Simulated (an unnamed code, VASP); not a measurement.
# YBi2H4I: VASP beside the unnamed code

```xyz
8
Lattice="3.9138 0.0000 0.0000 0.0000 3.9138 0.0000 0.0000 0.0000 9.5914" Properties=species:S:1:pos:R:3 pbc="T T T"
Bi    1.9569    1.9569    7.1110
Bi    1.9569    1.9569    2.4803
Y     0.0000    0.0000    0.0000
I     0.0000    0.0000    4.7957
H     1.9569    0.0000    8.2294
H     0.0000    1.9569    8.2294
H     1.9569    0.0000    1.3620
H     0.0000    1.9569    1.3620
```

Alike in both runs: task single point; functional PBEsol; k mesh 9 × 9 × 4; no spin polarisation.

|  | VASP | unnamed code |
| --- | --- | --- |
| version | VASP 6.6.1 | unnamed code |
| potentials or method | VASP PAW PBE potentials, release 64 (Bi_d, Y_sv, I, H) | PAW plane waves |
| plane-wave cutoff (eV) | 500 | 420 |
| occupations | methfessel-paxton of order 1, width 0.2921 eV | cold, width 0.2921 eV |
| valence electrons in the cell | 52 | 62 |

|  | VASP | unnamed code | unnamed code less VASP |
| --- | --- | --- | --- |
| pressure (GPa) | -3.0 | -2.9 | +0.06 |
| traceless stress, the component that is largest in VASP (GPa) | -1.85 | -1.75 | +0.102 |
| rms of the force components (eV/Å) | 0.219 | 0.214 | -0.0051 |

VASP's potentials were made for PBE, not for PBEsol. Atom by atom the forces differ by 0.007 eV/Å (rms over components). VASP's potentials hold 52 valence electrons a cell and the unnamed code's 62, so a difference there can come from the potentials and not from the codes.

Spin-orbit coupling is off throughout.
